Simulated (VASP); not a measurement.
# Mg16ClO15 (a cell with a defect) in VASP: single point with PBE

Aim: the single point of Mg16ClO15 (a cell with a defect) with PBE.

Program: VASP 6.6.1. These are calculated values, not measurements. Logs are shortened: lines on timing, memory, paths and dates and some standing lists are left out, and cuts for length are marked.

## Step 1: The cell of the first run

The cell holds a defect, 32 atoms: a = 7.369 Å, b = 7.369 Å, c = 7.369 Å, α = 109.47°, β = 109.47°, γ = 109.47°.

## Step 2: Single point, PBE

File INCAR:

```
PREC = Accurate
ENCUT = 520
EDIFF = 1E-6
ISMEAR = -1
SIGMA = 0.01
LREAL = Auto
LASPH = T
NELM = 120
ALGO = Normal
ISIF = 2
LWAVE = F
LCHARG = F
GGA = PE
NELECT = 130.0
NBANDS = 86
GGA_COMPAT = F
```

File KPOINTS:

```
Automatic mesh
0
Gamma
  1 1 1
  0.25 0.25 0.25
```

File POSCAR:

```
Mg16ClO15
1.0
   -4.2543812303      4.2543812303      4.2543812303
    4.2543812303     -4.2543812303      4.2543812303
    4.2543812303      4.2543812303     -4.2543812303
Mg O Cl
16 15 1
Direct
   -0.0023587684      0.0003780490      0.0033797207
    0.0051868878      0.2532394747      0.7579874592
    0.0021032186      0.5026972889      0.5056820992
   -0.0052328072      0.7480757452      0.2527753792
    0.2466795983      0.0005441712      0.7414138529
    0.2202648580      0.2287096327      0.5003532781
    0.2282527454      0.4961748812      0.2341445983
    0.2628673495      0.7587164412      0.0150732939
    0.4999945017      0.0039663642      0.4856401121
    0.4996852168      0.2064108749      0.2140495714
    0.4999688678      0.4967284294      0.0023187283
    0.4998644510      0.7712255846      0.7668752860
    0.7370805945     -0.0039762799      0.2521141638
    0.7531961268      0.2538458508     -0.0052826045
    0.7796018811      0.5083295932      0.7800401591
    0.7715333495      0.7678806773      0.5056958491
   -0.0034763144     -0.0002142108      0.5058622699
   -0.0023205349      0.2536210931      0.2516171192
    0.0033999658      0.5032293244      0.0093238813
    0.0021787289      0.7558518315      0.7538379847
    0.2091264157     -0.0038976898      0.2550416311
    0.2428400369      0.2432421590     -0.0055164210
    0.2553302994      0.5019151715      0.7528402749
    0.2435777395      0.7444889830      0.4940916216
    0.4999715693      0.0190888512     -0.0470736274
    0.4999506761      0.2583580476      0.7455340811
    0.4998254550      0.7078332850      0.2610068997
    0.7562958255      0.0008512809      0.7504349053
    0.7908303773      0.2868904935      0.5459495981
    0.7570314078      0.5003871090      0.2515445354
    0.7445735759      0.7465551948     -0.0025502242
    0.5000578175      0.4862965893      0.4977966608
```

Potentials or basis: VASP PAW PBE potentials, release 64 (Mg, O, Cl).

Run with:

```bash
cat potpaw_PBE.64/Mg/POTCAR potpaw_PBE.64/O/POTCAR potpaw_PBE.64/Cl/POTCAR > POTCAR
mpirun -np 1 vasp_std > vasp.out
```

OUTCAR:

```text
PREC = Accurate
   ENCUT = 520
   EDIFF = 1E-6
   ISMEAR = -1
   LREAL = Auto
   LASPH = T
   NELM = 120
   ISIF = 2
   GGA = PE
   NELECT = 130.0

 ion  position               nearest neighbor table
   1  0.998  0.000  0.003-  21 2.00  28 2.11  22 2.11  20 2.12  31 2.13  18 2.13  15 2.97   7 2.99
                             6 3.00  14 3.00   2 3.00  12 3.00  16 3.00   4 3.02  10 3.04   8 3.05
   2  0.005  0.253  0.758-  29 1.97  22 2.06  28 2.10  17 2.11  19 2.14  23 2.14   6 2.85   7 2.87
                            15 2.90  16 2.92  14 2.94   5 2.98  11 2.98   1 3.00   3 3.02   8 3.04
   3  0.002  0.503  0.506-  29 2.00  24 2.11  30 2.11  18 2.12  23 2.13  20 2.13   6 2.97  16 2.99
                            15 3.00   5 3.00  12 3.00   4 3.00   7 3.00   2 3.02  10 3.04  13 3.05
   4  0.995  0.748  0.253-  21 1.97  30 2.06  24 2.10  19 2.11  17 2.14  31 2.14  15 2.85  16 2.87
                             6 2.90   7 2.92   5 2.94  14 2.98  11 2.98   3 3.00   1 3.02  13 3.04
   5  0.247  0.001  0.741-  25 1.92  17 2.07  22 2.13  24 2.13  20 2.14  26 2.16   6 2.83  10 2.86
                            16 2.86  12 2.91   4 2.94   2 2.98  11 2.99   3 3.00  14 3.05   9 3.06
   6  0.220  0.229  0.500-  17 1.95  21 1.99  23 2.10  18 2.12  26 2.12  32 2.30   5 2.83   2 2.85
                             4 2.90  13 2.91   3 2.97   1 3.00  11 3.03   9 3.05   7 3.21  12 3.27
   7  0.228  0.496  0.234-  19 1.94  27 1.98  18 2.09  24 2.10  22 2.16  32 2.32  14 2.86   2 2.87
                             8 2.91   4 2.92   1 2.99   3 3.00  11 3.03   9 3.06  12 3.21   6 3.21
   8  0.263  0.759  0.015-  19 2.17  23 2.18  20 2.21  21 2.28  27 2.29  25 2.41  10 2.70   9 2.83
                            13 2.85   7 2.91  15 2.91  12 2.92  11 3.00   2 3.04   4 3.05   1 3.05
   9  0.500  0.004  0.486-  26 2.19  29 2.21  21 2.22  28 2.23  24 2.23  27 2.26   8 2.83  13 2.83
                            10 2.87   2 3.04   4 3.04  15 3.05   6 3.05  16 3.06   7 3.06  14 3.06
  10  0.500  0.206  0.214-  25 1.96  22 2.21  30 2.21  21 2.37  29 2.37  32 2.40   8 2.70  13 2.70
                             5 2.86  14 2.86   9 2.87  11 3.04   1 3.04   3 3.04   7 3.38  16 3.38
  11  0.500  0.497  0.002-  27 2.02  26 2.11  31 2.12  23 2.12  30 2.14  22 2.14   2 2.98   4 2.98
                            14 2.99   5 2.99   8 3.00  13 3.01  15 3.03   6 3.03  16 3.03   7 3.03
  12  0.500  0.771  0.767-  25 1.88  23 2.13  31 2.13  24 2.15  28 2.15  32 2.36   5 2.91  14 2.91
                             8 2.92  13 2.92   3 3.00   1 3.00  11 3.07   9 3.10   7 3.21  16 3.21
  13  0.737  0.996  0.252-  17 2.17  31 2.18  18 2.21  29 2.28  27 2.29  25 2.41  10 2.70   9 2.83
                             8 2.85  16 2.91   6 2.91  12 2.92  11 3.01   4 3.04   2 3.05   3 3.05
  14  0.753  0.254  0.995-  25 1.92  19 2.07  30 2.13  28 2.13  18 2.14  26 2.16  15 2.83   7 2.86
                            10 2.86  12 2.91   2 2.94   4 2.98  11 2.99   1 3.00   5 3.05   9 3.06
  15  0.780  0.508  0.780-  19 1.95  29 1.99  31 2.10  20 2.12  26 2.12  32 2.30  14 2.83   4 2.85
                             2 2.90   8 2.91   1 2.97   3 3.00  11 3.03   9 3.05  16 3.21  12 3.27
  16  0.772  0.768  0.506-  17 1.94  27 1.98  20 2.09  28 2.10  30 2.16  32 2.32   5 2.86   4 2.87
                            13 2.91   2 2.92   3 2.99   1 3.00  11 3.03   9 3.06  12 3.21  15 3.21
  17  0.997  1.000  0.506-  16 1.94   6 1.95   5 2.07   2 2.11   4 2.14  13 2.17
  18  0.998  0.254  0.252-   7 2.09   3 2.12   6 2.12   1 2.13  14 2.14  13 2.21
  19  0.003  0.503  0.009-   7 1.94  15 1.95  14 2.07   4 2.11   2 2.14   8 2.17
  20  0.002  0.756  0.754-  16 2.09   1 2.12  15 2.12   3 2.13   5 2.14   8 2.21
  21  0.209  0.996  0.255-   4 1.97   6 1.99   1 2.00   9 2.22   8 2.28  10 2.37
  22  0.243  0.243  0.994-   2 2.06   1 2.11   5 2.13  11 2.14   7 2.16  10 2.21
[... 8 lines left out ...]
  31  0.745  0.747  0.997-  15 2.10  11 2.12   1 2.13  12 2.13   4 2.14  13 2.18
  32  0.500  0.486  0.498-  15 2.30   6 2.30  16 2.32   7 2.32  12 2.36  10 2.40

  LATTYP: Found a body centered cubic cell.
 ALAT       =     8.5087624606

  Lattice vectors:

 A1 = (  -4.2543812303,   4.2543812303,   4.2543812303)
 A2 = (   4.2543812303,  -4.2543812303,   4.2543812303)
 A3 = (   4.2543812303,   4.2543812303,  -4.2543812303)

Analysis of symmetry for initial positions (statically):
=====================================================================
 Subroutine PRICEL returns:
 Original cell was already a primitive cell.

 Routine SETGRP: Setting up the symmetry group for a
 body centered cubic supercell.

 Subroutine GETGRP returns: Found  1 space group operations
 (whereof  1 operations were pure point group operations)
 out of a pool of 48 trial point group operations.

The static configuration has the point symmetry C_1 .

Analysis of symmetry for dynamics (positions and initial velocities):
=====================================================================
 Subroutine PRICEL returns:
 Original cell was already a primitive cell.

 Routine SETGRP: Setting up the symmetry group for a
 body centered cubic supercell.

 Subroutine GETGRP returns: Found  1 space group operations
 (whereof  1 operations were pure point group operations)
 out of a pool of 48 trial point group operations.

The dynamic configuration has the point symmetry C_1 .

 Subroutine INISYM returns: Found  1 space group operations
 (whereof  1 operations are pure point group operations),
 and found     1 'primitive' translations

----------------------------------------------------------------------------------------

                                     Primitive cell

  volume of cell :     308.0131

  direct lattice vectors                    reciprocal lattice vectors
    -4.254381230  4.254381230  4.254381230     0.000000000  0.117525904  0.117525904
     4.254381230 -4.254381230  4.254381230     0.117525904  0.000000000  0.117525904
     4.254381230  4.254381230 -4.254381230     0.117525904  0.117525904  0.000000000

  length of vectors
     7.368804446  7.368804446  7.368804446     0.166206727  0.166206727  0.166206727

  position of ions in fractional coordinates (direct lattice)
     0.997641232  0.000378049  0.003379721
     0.005186888  0.253239475  0.757987459
     0.002103219  0.502697289  0.505682099
     0.994767193  0.748075745  0.252775379
     0.246679598  0.000544171  0.741413853
     0.220264858  0.228709633  0.500353278
[... 24 lines left out ...]
     0.744573576  0.746555195  0.997449776
     0.500057818  0.486296589  0.497796661

  ion indices of the primitive-cell ions
   primitive index   ion index
                 1           1
                 2           2
                 3           3
                 4           4
                 5           5
                 6           6
[... 24 lines left out ...]
                31          31
                32          32

----------------------------------------------------------------------------------------

 KPOINTS: Automatic mesh

Automatic generation of k-mesh.
 Grid dimensions read from file:
 generate k-points for:    1    1    1

 Generating k-lattice:

  Cartesian coordinates                     Fractional coordinates (reciprocal lattice)
     0.000000000  0.117525904  0.117525904     1.000000000  0.000000000  0.000000000
     0.117525904  0.000000000  0.117525904     0.000000000  1.000000000  0.000000000
     0.117525904  0.117525904  0.000000000     0.000000000  0.000000000  1.000000000

  Length of vectors
     0.166206727  0.166206727  0.166206727

  Shift w.r.t. Gamma in fractional coordinates (k-lattice)
     0.250000000  0.250000000  0.250000000

 Subroutine IBZKPT returns following result:
 ===========================================

 Found      1 irreducible k-points:

 Following reciprocal coordinates:
            Coordinates               Weight
  0.250000  0.250000  0.250000      2.000000
   k-points           NKPTS =      1   k-points in BZ     NKDIM =      1   number of bands    NBANDS=     86
   number of dos      NEDOS =    301   number of ions     NIONS =     32
   total plane-waves  NPLWV = 175616
   dimension x,y,z NGX =    56 NGY =   56 NGZ =   56
   dimension x,y,z NGXF=   112 NGYF=  112 NGZF=  112
   ions per type =              16  15   1
   NGX,Y,Z   is equivalent  to a cutoff of  12.63, 12.63, 12.63 a.u.
   NGXF,Y,Z  is equivalent  to a cutoff of  25.27, 25.27, 25.27 a.u.
 SYSTEM =  unknown system
   PREC   = accura    normal or accurate (medium, high low for compatibility)
   ISTART =      0    job   : 0-new  1-cont  2-samecut
   ICHARG =      2    charge: 1-file 2-atom 10-const
   ISPIN  =      1    spin polarized calculation?
   LNONCOLLINEAR =      F non collinear calculations
   LSORBIT =      F    spin-orbit coupling
   LASPH  =      T    aspherical Exc in radial PAW
   ENCUT  =  520.0 eV  38.22 Ry    6.18 a.u.  13.70 13.70 13.70*2*pi/ulx,y,z
   NELM   =    120;   NELMIN=  2; NELMDL= -5     # of ELM steps
   EDIFF  = 0.1E-05   stopping-criterion for ELM
   LREAL  =      T    real-space projection
   EDIFFG = 0.1E-04   stopping-criterion for IOM
   NSW    =      0    number of steps for IOM
   IBRION =     -1    ionic relax: 0-MD 1-quasi-New 2-CG
   NFREE  =      0    steps in history (QN), initial steepest desc. (CG)
   ISIF   =      2    stress and relaxation
   ISYM   =      2    0-nonsym 1-usesym 2-fastsym
   POTIM  = 0.5000    time-step for ionic-motion
   TEBEG  =    0.0;   TEEND  =   0.0 temperature during run
   PSTRESS=    0.0 pullay stress
   NELECT =     130.0000    total number of electrons
   NUPDOWN=      -1.0000    fix difference up-down
   EMIN   =  10.00;   EMAX   =-10.00  energy-range for DOS
   EFERMI =   0.00;   METHOD = LEGACY
   ISMEAR =    -1;   SIGMA  =   0.01  broadening in eV -4-tet -1-fermi 0-gaus
   EFERMI_NEDOS =   21; number of points for ismear=-14 and -15
   IALGO  =     38    algorithm
   IMIX   =      4    mixing-type and parameters
     AMIX     =   0.40;   BMIX     =  1.00
     AMIX_MAG =   1.60;   BMIX_MAG =  1.00
  volume/ion in A,a.u.               =       9.63        64.96
  Fermi-wavevector in a.u.,A,eV,Ry     =   1.228003  2.320590 20.517479  1.507992
  Thomas-Fermi vector in A             =   2.362945
   LORBIT       =      0    0 simple, 1 ext, 2 COOP (PROOUT), +10 PAW based schemes
   GGA     = PE    functional components
   LHFCALC =     F    Hartree Fock is set to
   AEXX    =    0.0000 exact exchange contribution
   IVDW    =     0    specifies the selected vdW correction
   LEPSILON=     F    determine dielectric tensor
   LRPA    =     F    only Hartree local field effects (RPA)
 non-spin polarized calculation
  energy-cutoff  :      520.00
  volume of cell :      308.01
 maximum number of plane-waves:      8280
 NGX is ok and might be reduce to    54

 number of electron     130.0000000 magnetization

 Free energy of the ion-electron system (eV)
  ---------------------------------------------------
  ext. energy  EPLUGINS =         0.00000000
  ---------------------------------------------------
  free energy    TOTEN  =      -169.01392685 eV

  energy without entropy =     -169.01392685  energy(sigma->0) =     -169.01392685

 E-fermi :   9.0609     XC(G=0): -11.1032

 val. band max:        8.7658457322   @ k =   0.2500   0.2500   0.2500
 cond. band min:       9.9607414939   @ k =   0.2500   0.2500   0.2500
 fundamental gap:      1.1948957616
 Fermi energy:         9.0609280964

 k-point     1 :       0.2500    0.2500    0.2500
  band No.  band energies     occupation
      1     -13.6142      2.00000
      2     -13.5940      2.00000
      3     -13.4262      2.00000
      4     -13.0974      2.00000
      5     -12.8319      2.00000
      6     -12.7403      2.00000
[... 69 lines left out ...]
     76      12.3387      0.00000
     77      12.5917      0.00000
 [bands above 77 left out]

------------------------ aborting loop because EDIFF is reached ----------------------------------------

  FORCE on cell =-STRESS in cart. coord.  units (eV):
  Direction    XX          YY          ZZ          XY          YZ          ZX
  --------------------------------------------------------------------------------------
  -------------------------------------------------------------------------------------
  Total       32.6388826     37.9009775     37.9078608      0.3193398     -1.3306783     -0.3079398
  in kB      169.7761424    197.1477343    197.1835389      1.6610950     -6.9217270     -1.6017958
  external PRESSURE =     188.0358052 kB  Pullay stress =       0.0000000 kB

 VOLUME and BASIS-vectors are now :
 -----------------------------------------------------------------------------
  energy-cutoff  :      520.00
  volume of cell :      308.01
      direct lattice vectors                 reciprocal lattice vectors
    -4.254381230  4.254381230  4.254381230     0.000000000  0.117525904  0.117525904
     4.254381230 -4.254381230  4.254381230     0.117525904  0.000000000  0.117525904
     4.254381230  4.254381230 -4.254381230     0.117525904  0.117525904  0.000000000

 POSITION                                       TOTAL-FORCE (eV/Angst)
 -----------------------------------------------------------------------------------
     -4.22836      4.25712      4.23158        -0.000780     -0.000256      0.000308
      4.28008      2.16946     -2.12532        -0.000268     -0.002350     -0.004324
      4.28108      0.02165     -0.00375        -0.001724      0.000930      0.000668
      0.02588      2.12492      6.33932        -0.001109      0.002807      0.001149
      2.10710      4.20141     -2.10247        -0.007331      0.004572      0.005009
      2.16462      2.09277     -0.21858        -0.004179      0.007719     -0.018759
[... 24 lines left out ...]
      4.25196      4.23510      2.10030        -0.025171     -0.003139     -0.006571
      2.05927      2.17636      2.07851         0.007651     -0.007976     -0.002495
 -----------------------------------------------------------------------------------
    total drift:                               -0.010775     -0.011518      0.014869

  FREE ENERGIE OF THE ION-ELECTRON SYSTEM (eV)
  ---------------------------------------------------
  free  energy   TOTEN  =      -169.0139268484 eV

  energy  without entropy=     -169.0139268484  energy(sigma->0) =     -169.01392685
```

It took 1.7 min on 1 thread of Intel Xeon 8481C, shared host; peak memory 0.41 GiB.

What came out:

```
Free energy   : -169.0139 eV
Largest force : 0.030 eV/Å
```

Forces on the atoms (eV/Å):
```
Mg  -0.001  0.000  0.000
Mg   0.000 -0.002 -0.004
Mg  -0.002  0.001  0.001
Mg  -0.001  0.003  0.001
Mg  -0.007  0.005  0.005
Mg  -0.004  0.008 -0.019
Mg   0.002 -0.009  0.009
Mg   0.003 -0.005 -0.001
Mg  -0.014  0.001 -0.001
Mg   0.001 -0.009  0.014
Mg   0.018 -0.005  0.005
Mg   0.021 -0.003  0.006
Mg   0.004  0.000  0.003
Mg  -0.008 -0.006 -0.003
Mg  -0.004  0.023 -0.005
Mg   0.001 -0.007  0.011
O    0.001  0.008  0.007
O    0.001  0.006  0.018
O    0.001 -0.007 -0.009
O    0.001 -0.017 -0.005
O   -0.002  0.001  0.016
O    0.002 -0.001  0.000
O   -0.026  0.006  0.004
O    0.001  0.008 -0.013
O    0.013  0.018 -0.020
O    0.014 -0.006  0.005
O    0.002  0.007 -0.005
O    0.001  0.012 -0.008
O   -0.002 -0.017 -0.002
O    0.003  0.000  0.000
O   -0.025 -0.003 -0.007
Cl   0.008 -0.008 -0.002
```

Caveat: the k points lie up to 1.04 Å⁻¹ apart, too coarse for converged energies, forces and pressures; the cell carries a net charge on a neutralising background, which shifts energy and pressure; the cell is charged against a uniform background, so pressure and absolute levels hang on convention.
